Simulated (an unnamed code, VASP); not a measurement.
**One calculation of Si, two programs**

```
Si
1.0
     1.32553   -2.29589    4.54174
     1.32553   -2.29589   -4.54174
     2.65107    4.59178    0.00000
Si
8
Cartesian
  1.3255 -0.7653 1.1354
  2.6511 -3.0612 1.1354
  2.6511 1.5306 1.1354
  3.9766 -0.7653 1.1354
  1.3255 0.7653 -1.1354
  2.6511 -1.5306 -1.1354
  2.6511 3.0612 -1.1354
  3.9766 0.7653 -1.1354
```

Alike in both runs: task single point; functional LDA; k mesh 14 × 14 × 14; occupations gaussian, width 0.15 eV; no spin polarisation.

|  | VASP | unnamed code |
| --- | --- | --- |
| version | VASP 6.6.1 | unnamed code |
| potentials or method | VASP PAW LDA potentials, release 64 (Si) | scalar-relativistic, plane waves, PAW |
| plane-wave cutoff (eV) | 520 | 420 |
| valence electrons in the cell | 32 | 32 |

```tsv
	VASP	unnamed code	unnamed code less VASP
gap on the k mesh at the Fermi level (eV)	none	none	-
pressure (GPa)	0.0	-0.1	-0.07
```

LDA's correlation is that of Perdew and Zunger in VASP and of Perdew and Wang (1992) in the unnamed code. A gap of «none» marks a metal or a gap that the smearing closes.

Run times:

|  | VASP | unnamed code |
| --- | --- | --- |
| wall time | not given | 29 s |
| run on | 1 core | 2 threads |
| processor | AMD EPYC 9R45 (Zen 5) | Intel Xeon Platinum 8259CL (Skylake/Cascade Lake) |
| launch command | `mpirun -np 1 vasp_std > vasp.out` | `dft run input.yaml --threads 2 --pin off --max-ram 5120MiB --backend cpu --events-out ev --progress --plain --runs-dir out` |

Each time is that of a single run on a shared host, so it is rough. A run may also have computed things that aren't shown. The unnamed code was a development build. These times show the scale of the cost.
